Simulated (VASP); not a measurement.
# Hf in VASP: single point with r2SCAN

Aim: the single point of Hf with r2SCAN.

All numbers are computed with VASP 6.6.1; they aren't measurements. Logs are shortened: lines on timing, memory, paths and dates and some standing lists are left out, and cuts for length are marked.

## (1) The cell of the first run

The cell holds a slab with vacuum, 6 atoms: a = 3.198 Å, b = 5.049 Å, c = 17.235 Å, α = 90.00°, β = 90.00°, γ = 90.00°.

## (2) Single point, r2SCAN

File POSCAR:

```
Hf
1.0
    3.1977629995      0.0000000000      0.0000000000
    0.0000000000      5.0491425072      0.0000000000
    0.0000000000      0.0000000000     17.2347000000
Hf
6
Direct
    0.7500000000      0.7500000000      0.3191240105
    0.2500000000      0.2500000000      0.3695294437
    0.2500000000      0.7500000000      0.4732385228
    0.7500000000      0.2500000000      0.5267614769
    0.7500000000      0.7500000000      0.6304705447
    0.2500000000      0.2500000000      0.6808759895
```

File INCAR.step1:

```
SYSTEM = Hf
PREC = Accurate ; ENCUT = 440
ISMEAR = -1 ; SIGMA = 0.1
LREAL = .FALSE. ; LASPH = .TRUE.
NELM = 120 ; LDIPOL = .TRUE.
IDIPOL = 3 ; DIPOL = 0.5 0.5 0.500
NBANDS = 39 ; GGA = PE
ALGO = Normal ; EDIFF = 1E-5
LWAVE = .TRUE. ; LCHARG = .FALSE.
GGA_COMPAT = .FALSE. ; NELMDL = -8
```

File INCAR.step2:

```
SYSTEM = Hf
PREC = Accurate ; ENCUT = 440
EDIFF = 1E-6 ; ISMEAR = -1
SIGMA = 0.1 ; LREAL = .FALSE.
LASPH = .TRUE. ; NELM = 120
ALGO = Normal ; ISIF = 2
LWAVE = .FALSE. ; LCHARG = .FALSE.
LDIPOL = .TRUE. ; IDIPOL = 3
DIPOL = 0.5 0.5 0.500 ; METAGGA = R2SCAN
LMIXTAU = .TRUE. ; NBANDS = 39
ISTART = 1 ; GGA_COMPAT = .FALSE.
```

File KPOINTS:

```
regular mesh
0
G
  11 7 1
  0 0 0
```

Potentials or basis: VASP PAW PBE potentials, release 64 (Hf_pv).

Started as:

```sh
> cat potpaw_PBE.64/Hf_pv/POTCAR > POTCAR
> cp INCAR.step1 INCAR
> mpirun -np 1 vasp_std > vasp.out
> cp INCAR.step2 INCAR
> mpirun -np 1 vasp_std > vasp.out
```

OUTCAR:

```text
SYSTEM = Hf
   PREC = Accurate
   ENCUT = 440
   EDIFF = 1E-6
   ISMEAR = -1
   LREAL = .FALSE.
   LASPH = .TRUE.
   NELM = 120
   ISIF = 2
   METAGGA = R2SCAN
   ISTART = 1

 ion  position               nearest neighbor table
   1  0.750  0.750  0.319-   3 3.10   3 3.10   2 3.11   2 3.11   2 3.11   2 3.11
   2  0.250  0.250  0.370-   3 3.09   3 3.09   1 3.11   1 3.11   1 3.11   1 3.11   4 3.15   4 3.15

   3  0.250  0.750  0.473-   2 3.09   2 3.09   1 3.10   1 3.10   4 3.13   4 3.13   4 3.13   4 3.13
                             5 3.15   5 3.15
   4  0.750  0.250  0.527-   5 3.09   5 3.09   6 3.10   6 3.10   3 3.13   3 3.13   3 3.13   3 3.13
                             2 3.15   2 3.15
   5  0.750  0.750  0.630-   4 3.09   4 3.09   6 3.11   6 3.11   6 3.11   6 3.11   3 3.15   3 3.15

   6  0.250  0.250  0.681-   4 3.10   4 3.10   5 3.11   5 3.11   5 3.11   5 3.11

  LATTYP: Found a simple orthorhombic cell.
 ALAT       =     3.1977629995
 B/A-ratio  =     1.5789608260
 C/A-ratio  =     5.3896114261

  Lattice vectors:

 A1 = (   3.1977629995,   0.0000000000,   0.0000000000)
 A2 = (   0.0000000000,   5.0491425072,   0.0000000000)
 A3 = (   0.0000000000,   0.0000000000,  17.2347000000)

Analysis of symmetry for initial positions (statically):
=====================================================================
 Subroutine PRICEL returns:
 Original cell was already a primitive cell.

 Routine SETGRP: Setting up the symmetry group for a
 simple orthorhombic supercell.

 Subroutine GETGRP returns: Found  8 space group operations
 (whereof  2 operations were pure point group operations)
 out of a pool of  8 trial point group operations.

The static configuration has the point symmetry S_2 .
 The point group associated with its full space group is D_2h.

Analysis of symmetry for dynamics (positions and initial velocities):
=====================================================================
 Subroutine PRICEL returns:
 Original cell was already a primitive cell.

 Routine SETGRP: Setting up the symmetry group for a
 simple orthorhombic supercell.

 Subroutine GETGRP returns: Found  8 space group operations
 (whereof  2 operations were pure point group operations)
 out of a pool of  8 trial point group operations.

The dynamic configuration has the point symmetry S_2 .
 The point group associated with its full space group is D_2h.

 Subroutine INISYM returns: Found  8 space group operations
 (whereof  2 operations are pure point group operations),
 and found     1 'primitive' translations

----------------------------------------------------------------------------------------

                                     Primitive cell

  volume of cell :     278.2708

  direct lattice vectors                    reciprocal lattice vectors
     3.197763000  0.000000000  0.000000000     0.312718610  0.000000000  0.000000000
     0.000000000  5.049142507  0.000000000     0.000000000  0.198053432  0.000000000
     0.000000000  0.000000000 17.234700000     0.000000000  0.000000000  0.058022478

  length of vectors
     3.197763000  5.049142507 17.234700000     0.312718610  0.198053432  0.058022478

  position of ions in fractional coordinates (direct lattice)
     0.750000000  0.750000000  0.319124010
     0.250000000  0.250000000  0.369529444
     0.250000000  0.750000000  0.473238523
     0.750000000  0.250000000  0.526761477
     0.750000000  0.750000000  0.630470545
     0.250000000  0.250000000  0.680875990

  ion indices of the primitive-cell ions
   primitive index   ion index
                 1           1
                 2           2
                 3           3
                 4           4
                 5           5
                 6           6

----------------------------------------------------------------------------------------

 KPOINTS: regular mesh

Automatic generation of k-mesh.
 Grid dimensions read from file:
 generate k-points for:   11    7    1

 Generating k-lattice:

  Cartesian coordinates                     Fractional coordinates (reciprocal lattice)
     0.028428965  0.000000000  0.000000000     0.090909091  0.000000000  0.000000000
     0.000000000  0.028293347  0.000000000     0.000000000  0.142857143  0.000000000
     0.000000000  0.000000000  0.058022478     0.000000000  0.000000000  1.000000000

  Length of vectors
     0.028428965  0.028293347  0.058022478

  Shift w.r.t. Gamma in fractional coordinates (k-lattice)
     0.000000000  0.000000000  0.000000000

 Subroutine IBZKPT returns following result:
 ===========================================

 Found     24 irreducible k-points:

 Following reciprocal coordinates:
            Coordinates               Weight
  0.000000  0.000000  0.000000      1.000000
  0.090909  0.000000  0.000000      2.000000
  0.181818  0.000000  0.000000      2.000000
  0.272727  0.000000  0.000000      2.000000
  0.363636  0.000000  0.000000      2.000000
  0.454545  0.000000  0.000000      2.000000
[... 16 lines left out ...]
  0.363636  0.428571  0.000000      4.000000
  0.454545  0.428571  0.000000      4.000000
   k-points           NKPTS =     24   k-points in BZ     NKDIM =     24   number of bands    NBANDS=     39
   number of dos      NEDOS =    301   number of ions     NIONS =      6
   total plane-waves  NPLWV = 103680
   dimension x,y,z NGX =    24 NGY =   36 NGZ =  120
   dimension x,y,z NGXF=    48 NGYF=   72 NGZF=  240
   ions per type =               6
   NGX,Y,Z   is equivalent  to a cutoff of  12.48, 11.85, 11.58 a.u.
   NGXF,Y,Z  is equivalent  to a cutoff of  24.95, 23.71, 23.15 a.u.
 SYSTEM =  Hf
   PREC   = accura    normal or accurate (medium, high low for compatibility)
   ISTART =      1    job   : 0-new  1-cont  2-samecut
   ICHARG =      0    charge: 1-file 2-atom 10-const
   ISPIN  =      1    spin polarized calculation?
   LNONCOLLINEAR =      F non collinear calculations
   LSORBIT =      F    spin-orbit coupling
   LASPH  =      T    aspherical Exc in radial PAW
   ENCUT  =  440.0 eV  32.34 Ry    5.69 a.u.   5.47  8.64 29.48*2*pi/ulx,y,z
   NELM   =    120;   NELMIN=  2; NELMDL=  0     # of ELM steps
   EDIFF  = 0.1E-05   stopping-criterion for ELM
   LREAL  =      F    real-space projection
   EDIFFG = 0.1E-04   stopping-criterion for IOM
   NSW    =      0    number of steps for IOM
   IBRION =     -1    ionic relax: 0-MD 1-quasi-New 2-CG
   NFREE  =      0    steps in history (QN), initial steepest desc. (CG)
   ISIF   =      2    stress and relaxation
   ISYM   =      2    0-nonsym 1-usesym 2-fastsym
   POTIM  = 0.5000    time-step for ionic-motion
   TEBEG  =    0.0;   TEEND  =   0.0 temperature during run
   PSTRESS=    0.0 pullay stress
   NELECT =      60.0000    total number of electrons
   NUPDOWN=      -1.0000    fix difference up-down
   EMIN   =  10.00;   EMAX   =-10.00  energy-range for DOS
   EFERMI =   0.00;   METHOD = LEGACY
   ISMEAR =    -1;   SIGMA  =   0.10  broadening in eV -4-tet -1-fermi 0-gaus
   EFERMI_NEDOS =   21; number of points for ismear=-14 and -15
   IALGO  =     38    algorithm
   IMIX   =      4    mixing-type and parameters
     AMIX     =   0.40;   BMIX     =  1.00
     AMIX_MAG =   1.60;   BMIX_MAG =  1.00
  volume/ion in A,a.u.               =      46.38       312.98
  Fermi-wavevector in a.u.,A,eV,Ry     =   0.981679  1.855104 13.111840  0.963693
  Thomas-Fermi vector in A             =   2.112704
   LORBIT       =      0    0 simple, 1 ext, 2 COOP (PROOUT), +10 PAW based schemes
   METAGGA = R2SCAN    functional components
   LHFCALC =     F    Hartree Fock is set to
   AEXX    =    0.0000 exact exchange contribution
   IVDW    =     0    specifies the selected vdW correction
   LEPSILON=     F    determine dielectric tensor
   LRPA    =     F    only Hartree local field effects (RPA)
 non-spin polarized calculation
  energy-cutoff  :      440.00
  volume of cell :      278.27
 maximum number of plane-waves:      5885
 NGX is ok and might be reduce to    24

 number of electron      59.9999979 magnetization

 dipolmoment           0.000000      0.000000      0.000001 electrons x Angstroem

 Free energy of the ion-electron system (eV)
  ---------------------------------------------------
  ext. energy  EPLUGINS =         0.00000000
  ---------------------------------------------------
  free energy    TOTEN  =      -266.86746243 eV

  energy without entropy =     -266.62734406  energy(sigma->0) =     -266.74740324

 E-fermi :   0.4570     XC(G=0):  -6.9343

 val. band max:        0.4257336014   @ k =   0.3636   0.2857   0.0000
 cond. band min:       0.4671945828   @ k =   0.0909   0.2857   0.0000
 fundamental gap:      0.0414609814
 Fermi energy:         0.4570342721

 k-point     1 :       0.0000    0.0000    0.0000
  band No.  band energies     occupation
      1     -31.9349      2.00000
      2     -31.9230      2.00000
      3     -31.8829      2.00000
      4     -31.8475      2.00000
      5     -31.5580      2.00000
      6     -31.4254      2.00000
[... 31 lines left out ...]
     38       2.1898      0.00000
     39       2.3583      0.00000

 k-point     2 :       0.0909    0.0000    0.0000
  band No.  band energies     occupation
      1     -31.9303      2.00000
      2     -31.9176      2.00000
      3     -31.8674      2.00000
      4     -31.8339      2.00000
      5     -31.5474      2.00000
      6     -31.4327      2.00000
[... 31 lines left out ...]
     38       2.2355      0.00000
     39       2.4033      0.00000

 k-point     3 :       0.1818    0.0000    0.0000
  band No.  band energies     occupation
      1     -31.9190      2.00000
      2     -31.9040      2.00000
      3     -31.8235      2.00000
      4     -31.7956      2.00000
      5     -31.5302      2.00000
      6     -31.5181      2.00000
[... 31 lines left out ...]
     38       2.3913      0.00000
     39       2.4804      0.00000

 k-point     4 :       0.2727    0.0000    0.0000
  band No.  band energies     occupation
      1     -31.9073      2.00000
      2     -31.8890      2.00000
      3     -31.7590      2.00000
      4     -31.7400      2.00000
      5     -31.6405      2.00000
      6     -31.6136      2.00000
[... 31 lines left out ...]
     38       2.0600      0.00000
     39       2.7496      0.00000
[... 754 lines left out ...]
     38       1.7269      0.00001
     39       2.6410      0.00000

 k-point    23 :       0.3636    0.4286    0.0000
  band No.  band energies     occupation
      1     -31.8984      2.00000
      2     -31.8915      2.00000
      3     -31.8083      2.00000
      4     -31.7901      2.00000
      5     -31.7653      2.00000
      6     -31.7570      2.00000
[... 31 lines left out ...]
     38       2.0356      0.00000
     39       2.8364      0.00000

 k-point    24 :       0.4545    0.4286    0.0000
  band No.  band energies     occupation
      1     -31.8894      2.00000
      2     -31.8791      2.00000
      3     -31.8671      2.00000
      4     -31.8540      2.00000
      5     -31.7924      2.00000
      6     -31.7902      2.00000
[... 31 lines left out ...]
     38       2.4244      0.00000
     39       2.8576      0.00000

------------------------ aborting loop because EDIFF is reached ----------------------------------------

 vacuum level on the upper side and lower side of the slab       (xc-potential included)        -0.399        -0.399

  FORCE on cell =-STRESS in cart. coord.  units (eV):
  Direction    XX          YY          ZZ          XY          YZ          ZX
  --------------------------------------------------------------------------------------
  -------------------------------------------------------------------------------------
  Total       -4.4779401     -3.6230831     -0.4233774      0.0000000      0.0000000      0.0000000
  in kB      -25.7822746    -20.8603336     -2.4376461      0.0000000      0.0000000      0.0000000
  external PRESSURE =     -16.3600847 kB  Pullay stress =       0.0000000 kB

 VOLUME and BASIS-vectors are now :
 -----------------------------------------------------------------------------
  energy-cutoff  :      440.00
  volume of cell :      278.27
      direct lattice vectors                 reciprocal lattice vectors
     3.197763000  0.000000000  0.000000000     0.312718610  0.000000000  0.000000000
     0.000000000  5.049142507  0.000000000     0.000000000  0.198053432  0.000000000
     0.000000000  0.000000000 17.234700000     0.000000000  0.000000000  0.058022478

 POSITION                                       TOTAL-FORCE (eV/Angst)
 -----------------------------------------------------------------------------------
      2.39832      3.78686      5.50001        -0.000000      0.000000      0.049031
      0.79944      1.26229      6.36873        -0.000000     -0.000000      0.017524
      0.79944      3.78686      8.15612         0.000000      0.000000     -0.004929
      2.39832      1.26229      9.07858         0.000000     -0.000000      0.004929
      2.39832      3.78686     10.86597         0.000000      0.000000     -0.017524
      0.79944      1.26229     11.73469         0.000000      0.000000     -0.049031
 -----------------------------------------------------------------------------------
    total drift:                                0.000000      0.000000      0.000183

  FREE ENERGIE OF THE ION-ELECTRON SYSTEM (eV)
  ---------------------------------------------------
  free  energy   TOTEN  =      -266.8674624265 eV

  energy  without entropy=     -266.6273440575  energy(sigma->0) =     -266.74740324

 vacuum level on the upper side and lower side of the slab         3.841         3.840
```

It took 21 min on 1 thread of Oxide Virtual Turin-like, shared host; peak memory 0.39 GiB.

What came out:

- Free energy: -266.8675 eV
- Largest force: 0.049 eV/Å
- Band gap on the k mesh: zero (bands 30 and 31 overlap by 0.63 eV)

Forces on the atoms (eV/Å):
```
Hf   0.000  0.000  0.049
Hf   0.000  0.000  0.018
Hf   0.000  0.000 -0.005
Hf   0.000  0.000  0.005
Hf   0.000  0.000 -0.018
Hf   0.000  0.000 -0.049
```

Caveat: the PAW data sets were made with another functional, which shifts forces and pressure a little; spin-orbit coupling is left out, which moves the levels of the heavy elements.

The gap in the log of VASP goes by the Fermi energy; the results here count the filled bands.